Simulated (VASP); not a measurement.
# PtSe2 (P-3m1) in VASP: notebook, part 2 of 2

VASP 6.6.1. Earlier steps stand in the parts before.

## Step 3: Single point, PBE

The input, INCAR:

```
SYSTEM = PtSe2
PREC     = Accurate       ! precision mode
ENCUT    = 500            ! plane-wave cutoff, eV
EDIFF    = 1E-6           ! SCF threshold, eV
ISMEAR   = -1             ! smearing method
SIGMA    = 0.02           ! smearing width, eV
LREAL    = .FALSE.        ! projectors in reciprocal space
LASPH    = .TRUE.         ! aspherical terms in the spheres
NELM     = 120            ! most SCF steps
ALGO     = Normal         ! electronic algorithm
ISIF     = 2              ! what is computed and relaxed
LWAVE    = .FALSE.        ! write WAVECAR
LCHARG   = .FALSE.        ! write CHGCAR
GGA      = PE             ! functional
NBANDS   = 18             ! bands
GGA_COMPAT= .FALSE.
```

The input, KPOINTS:

```
regular mesh
0
G
  6 6 4
  0 0 0
```

The input, POSCAR:

```
PtSe2
1.0
    3.7286503637      0.0000000000      0.0000000000
   -1.8643251819      3.2291059368      0.0000000000
    0.0000000000      0.0000000000      5.2771566385
Pt Se
1 2
Direct
    0.0000000000      0.0000000000      0.0000000000
    0.3333333333      0.6666666667      0.2462188963
    0.6666666667      0.3333333333      0.7537811037
```

Potentials or basis: VASP PAW PBE potentials, release 64 (Pt, Se).

Run with:

```console
cat potpaw_PBE.64/Pt/POTCAR potpaw_PBE.64/Se/POTCAR > POTCAR
mpirun -np 1 vasp_std > vasp.out
```

OUTCAR:

```text
SYSTEM = PtSe2
   PREC = Accurate
   ENCUT = 500
   EDIFF = 1E-6
   ISMEAR = -1
   LREAL = .FALSE.
   LASPH = .TRUE.
   NELM = 120
   ISIF = 2
   GGA = PE

 ion  position               nearest neighbor table
   1  0.000  0.000  0.000-   2 2.51   3 2.51   3 2.51   2 2.51   3 2.51   2 2.51
   2  0.333  0.667  0.246-   1 2.51   1 2.51   1 2.51
   3  0.667  0.333  0.754-   1 2.51   1 2.51   1 2.51

  LATTYP: Found a hexagonal cell.
 ALAT       =     3.7286503637
 C/A-ratio  =     1.4152994043

  Lattice vectors:

 A1 = (   3.7286503637,   0.0000000000,   0.0000000000)
 A2 = (  -1.8643251819,   3.2291059368,   0.0000000000)
 A3 = (   0.0000000000,   0.0000000000,   5.2771566385)

Analysis of symmetry for initial positions (statically):
=====================================================================
 Subroutine PRICEL returns:
 Original cell was already a primitive cell.

 Routine SETGRP: Setting up the symmetry group for a
 hexagonal supercell.

 Subroutine GETGRP returns: Found 12 space group operations
 (whereof 12 operations were pure point group operations)
[... 162 lines left out ...]

  energy without entropy =      -14.24663124  energy(sigma->0) =      -14.24699219

 E-fermi :   6.0087     XC(G=0): -10.3852

 val. band max:        5.8458497210   @ k =   0.0000   0.1667   0.2500
 cond. band min:       6.0327588071   @ k =   0.3333   0.3333   0.0000
 fundamental gap:      0.1869090861
 Fermi energy:         6.0086606495

 k-point     1 :       0.0000    0.0000    0.0000
  band No.  band energies     occupation
      1      -9.4182      2.00000
      2      -6.9456      2.00000
      3      -0.9589      2.00000
      4      -0.2364      2.00000
      5      -0.2364      2.00000
      6       2.0901      2.00000
[... 481 lines left out ...]
      5      -0.1801      2.00000
      6       1.5472      2.00000
[... 10 lines left out ...]
     17      13.5837      0.00000
     18      15.9101      0.00000

------------------------ aborting loop because EDIFF is reached ----------------------------------------

  FORCE on cell =-STRESS in cart. coord.  units (eV):
  Direction    XX          YY          ZZ          XY          YZ          ZX
  --------------------------------------------------------------------------------------
  -------------------------------------------------------------------------------------
  Total        1.7277154      1.7277154      1.0201626     -0.0000000      0.0000000      0.0000000
  in kB       43.5661171     43.5661171     25.7244471     -0.0000000      0.0000000      0.0000000
  external PRESSURE =      37.6188938 kB  Pullay stress =       0.0000000 kB

 VOLUME and BASIS-vectors are now :
 -----------------------------------------------------------------------------
  energy-cutoff  :      500.00
  volume of cell :       63.54
      direct lattice vectors                 reciprocal lattice vectors
     3.728650364  0.000000000  0.000000000     0.268193556  0.154841622  0.000000000
    -1.864325182  3.229105937  0.000000000     0.000000000  0.309683243  0.000000000
     0.000000000  0.000000000  5.277156639     0.000000000  0.000000000  0.189495986

 POSITION                                       TOTAL-FORCE (eV/Angst)
 -----------------------------------------------------------------------------------
      0.00000      0.00000      0.00000        -0.000000      0.000000      0.000000
     -0.00000      2.15274      1.29934         0.000000     -0.000000      0.172467
      1.86433      1.07637      3.97782        -0.000000      0.000000     -0.172467
 -----------------------------------------------------------------------------------
    total drift:                               -0.000000      0.000000      0.000000

  FREE ENERGIE OF THE ION-ELECTRON SYSTEM (eV)
  ---------------------------------------------------
  free  energy   TOTEN  =       -14.2473531418 eV

  energy  without entropy=      -14.2466312409  energy(sigma->0) =      -14.24699219
```

OSZICAR:

```text
N       E                     dE             d eps       ncg     rms          rms(c)
DAV:   1     0.107100772824E+03    0.10710E+03   -0.98211E+03   880   0.104E+03
DAV:   2    -0.101412599257E+02   -0.11724E+03   -0.11321E+03  1054   0.208E+02
DAV:   3    -0.150144863895E+02   -0.48732E+01   -0.48426E+01  1050   0.423E+01
DAV:   4    -0.150495406917E+02   -0.35054E-01   -0.35041E-01  1082   0.394E+00
DAV:   5    -0.150499478134E+02   -0.40712E-03   -0.40711E-03  1050   0.409E-01    0.124E+01
DAV:   6    -0.144711145122E+02    0.57883E+00   -0.42390E+00   896   0.185E+01    0.756E+00
DAV:   7    -0.142660705354E+02    0.20504E+00   -0.83463E-01   886   0.877E+00    0.379E+00
DAV:   8    -0.142493295682E+02    0.16741E-01   -0.48029E-02   950   0.157E+00    0.795E-01
DAV:   9    -0.142471335234E+02    0.21960E-02   -0.71933E-03   980   0.804E-01    0.171E-01
DAV:  10    -0.142473495567E+02   -0.21603E-03   -0.12703E-03  1040   0.216E-01    0.422E-02
DAV:  11    -0.142473501341E+02   -0.57740E-06   -0.43673E-05  1094   0.505E-02    0.291E-02
DAV:  12    -0.142473527337E+02   -0.25996E-05   -0.11760E-05   940   0.216E-02    0.310E-03
DAV:  13    -0.142473531418E+02   -0.40806E-06   -0.98273E-07   812   0.616E-03
   1 F= -.14247353E+02 E0= -.14246992E+02  d E =-.721901E-03
```

stdout:

```text
POSCAR found type information on POSCAR PtSe
 POSCAR found :  2 types and       3 ions
 scaLAPACK will be used
 LDA part: xc-table for (Slater+PW92), standard interpolation
 POSCAR, INCAR and KPOINTS ok, starting setup
 FFT: planning ... GRIDC
 FFT: planning ... GRID_SOFT
 FFT: planning ... GRID
 WAVECAR not read
 entering main loop
```

Run time: 14 s. Hardware: 1 thread of Intel Xeon 8481C, shared host; peak memory 0.19 GiB.

Results:

```yaml
Free_energy: -14.2474 eV
Pressure: 3.8 GPa
Largest_force: 0.172 eV/Å
Band_gap_on_the_k_mesh: zero (bands 11 and 12 overlap by 0.15 eV)
```

Forces in eV/Å, atoms in the order of the input:
```
Pt   0.000  0.000  0.000
Se   0.000  0.000  0.172
Se   0.000  0.000 -0.172
```

Stress tensor (GPa, compression positive):
```
4.36 0.00 0.00
0.00 4.36 0.00
0.00 0.00 2.57
```

Caveat: the cell stands under pressure; spin-orbit coupling is left out, which moves the levels of the heavy elements.

The gap in the log of VASP goes by the Fermi energy; the results here count the filled bands.